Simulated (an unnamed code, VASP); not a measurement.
One calculation of Ge, two programs

File POSCAR:

```
Ge
1.0
    1.3552345300     -2.5225005200      0.0000000000
    1.3552345300      2.5225005200      0.0000000000
    0.0000000000      0.0000000000      2.7791779300
Ge
1
Direct
    0.5000000000      0.5000000000      0.0000000000
```

Contents of INCAR.step1:

```
ALGO = Normal ; EDIFF = 1E-4
ENCUT = 520 ; GGA = PE
ISMEAR = 0 ; LASPH = T
LCHARG = F ; LREAL = F
LWAVE = T ; NBANDS = 13
NELM = 60 ; PREC = Accurate
SIGMA = 0.15
```

Contents of INCAR.step2:

```
ALGO = Normal ; EDIFF = 1E-6
ENCUT = 520 ; ISIF = 2
ISMEAR = 0 ; ISTART = 1
LASPH = T ; LCHARG = F
LMIXTAU = T ; LREAL = F
LWAVE = F ; METAGGA = R2SCAN
NBANDS = 13 ; NELM = 60
PREC = Accurate ; SIGMA = 0.15
```

Contents of KPOINTS:

```
k-points
0
Gamma
  20 20 18
```

Input for the unnamed code:

```yaml
crystal:
  lattice:
    - [1.35523453, -2.52250052, 0.0]
    - [1.35523453, 2.52250052, 0.0]
    - [0.0, 0.0, 2.77917793]
  atoms:
    - { symbol: Ge, position: [0.5, 0.5, 0.0] }
basis:
  ecutwfc: 500
kpoints:
  mp_grid: { grid: [20, 20, 18] }
hamiltonian:
  xc: r2scan
scf:
  occupations: { method: gaussian, width: 0.15 }
output:
  forces: true
  stress: true
  eigenvalues: true
```

Change from the starting cell: strain -0.030 along x and y, +0.030 along z, atoms carried along.

Alike in both runs: task single point; functional r2SCAN; k mesh 20 × 20 × 18; occupations gaussian, width 0.15 eV; no spin polarisation.

```csv
,VASP,unnamed code
version,VASP 6.6.1,unnamed code
potentials or method,"VASP PAW PBE potentials, release 64 (Ge_d)","scalar-relativistic, plane waves, PAW"
plane-wave cutoff (eV),520,500
valence electrons in the cell,14,14
```

|  | VASP | unnamed code | unnamed code less VASP |
| --- | --- | --- | --- |
| gap on the k mesh at the Fermi level (eV) | none | none | - |
| pressure (GPa) | -0.8 | -0.5 | +0.30 |
| traceless stress, the component that is largest in VASP (GPa) | -6.85 | -6.92 | -0.073 |

VASP's potentials were made for PBE, not for r2SCAN. A gap of «none» marks a metal or a gap that the smearing closes. The functional is the same, so the differences come from potentials, cutoffs and numerics.

How long it took:

|  | unnamed code | VASP |
| --- | --- | --- |
| wall time | 12 s | not given |
| run on | 1 thread | 1 core |
| processor | Intel Xeon 6975P-C (Granite Rapids) | Intel Xeon 6975P-C (Granite Rapids) |
| launch command | `dft run input.yaml --threads 1 --pin off --max-ram 2560MiB --backend cpu --events-out ev --progress --plain --runs-dir out` | `mpirun -np 1 vasp_std > vasp.out` |

Each run was timed once on a shared host, so it is rough. A run may also have computed things that aren't shown. The unnamed code was a development build. These times show the scale of the cost.
